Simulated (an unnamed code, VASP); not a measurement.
## Two plane-wave programs on PW2

```xyz
6
Lattice="5.5693 0.0000 0.0000 0.0000 5.5693 0.0000 0.0000 0.0000 3.3119" Properties=species:S:1:pos:R:3 pbc="T T T"
P     0.0000    0.0000    0.0000
P     2.7846    2.7846    1.6559
W     1.6423    1.6423    0.0000
W     1.1423    4.4269    1.6559
W     3.9269    3.9269    0.0000
W     4.4269    1.1423    1.6559
```

Alike in both runs: task relaxation of cell and atoms; functional PBE; k mesh 6 × 6 × 10; occupations gaussian, width 0.1 eV; no spin polarisation.

|  | VASP | unnamed code |
| --- | --- | --- |
| version | VASP 6.6.1 | unnamed code |
| potentials or method | VASP PAW PBE potentials, release 64 (P, W_sv) | scalar-relativistic, plane waves, PAW |
| plane-wave cutoff (eV) | 600 | 420 |
| valence electrons in the cell | 66 | 66 |

The unnamed code gave:

```
gap on the k mesh at the Fermi level, each at its own relaxed structure (eV)  : none
relaxed volume (Å³/atom)                                                      : 17.11
relaxed length of the cell vector where the two differ most in proportion (Å) : 3.301
```

**Question.** What did VASP give for the same quantities?

**Answer.** gap on the k mesh at the Fermi level, each at its own relaxed structure (eV): none; relaxed volume (Å³/atom): 17.12; relaxed length of the cell vector where the two differ most in proportion (Å): 3.306.

A gap of «none» marks a metal or a gap that the smearing closes.

Neither program's run includes spin-orbit coupling.
